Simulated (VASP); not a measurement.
Write the native input for VASP 6.6.1 that does the following.

```yaml
Task: single point
Functional: PBE
Potentials_or_basis: VASP PAW PBE potentials, release 64 (V_sv)
Cutoff: 500 eV
k_mesh: 20 × 20 × 20
Occupations: gaussian, width 0.1 eV
Spin: no spin polarisation
Dipole_correction: no
Further_INCAR_settings: ALGO = Normal; EDIFF = 1e-06; NBANDS = 12
```

The structure of V lies in POSCAR:

```
V
1.0
   -1.4986215446      1.4986215446      1.4986215446
    1.4986215446     -1.4986215446      1.4986215446
    1.4986215446      1.4986215446     -1.4986215446
V
1
Direct
    0.0000000000      0.0000000000      0.0000000000
```

One way to write it, as run:

INCAR

```
SYSTEM = V
PREC = Accurate
ENCUT = 500
EDIFF = 1E-6
ISMEAR = 0
SIGMA = 0.1
LREAL = .False.
LASPH = .True.
NELM = 120
ALGO = Normal
ISIF = 2
LWAVE = .False.
LCHARG = .False.
GGA = PE
NBANDS = 12
GGA_COMPAT = .False.
```

KPOINTS

```
regular mesh
0
Gamma
  20 20 20
  0 0 0
```

Potentials or basis: VASP PAW PBE potentials, release 64 (V_sv).

Run with:

```console
$ cat potpaw_PBE.64/V_sv/POTCAR > POTCAR
$ mpirun -np 1 vasp_std > vasp.out
```

Results of the run:

| Item | Value |
| --- | --- |
| Pressure | 0.1 GPa |
| Band gap on the k mesh | zero (an odd number of electrons rules out a gap without spin polarisation) |

It took 18 s on 1 thread of Intel Xeon 8481C (shared host), peak memory 0.16 GiB.
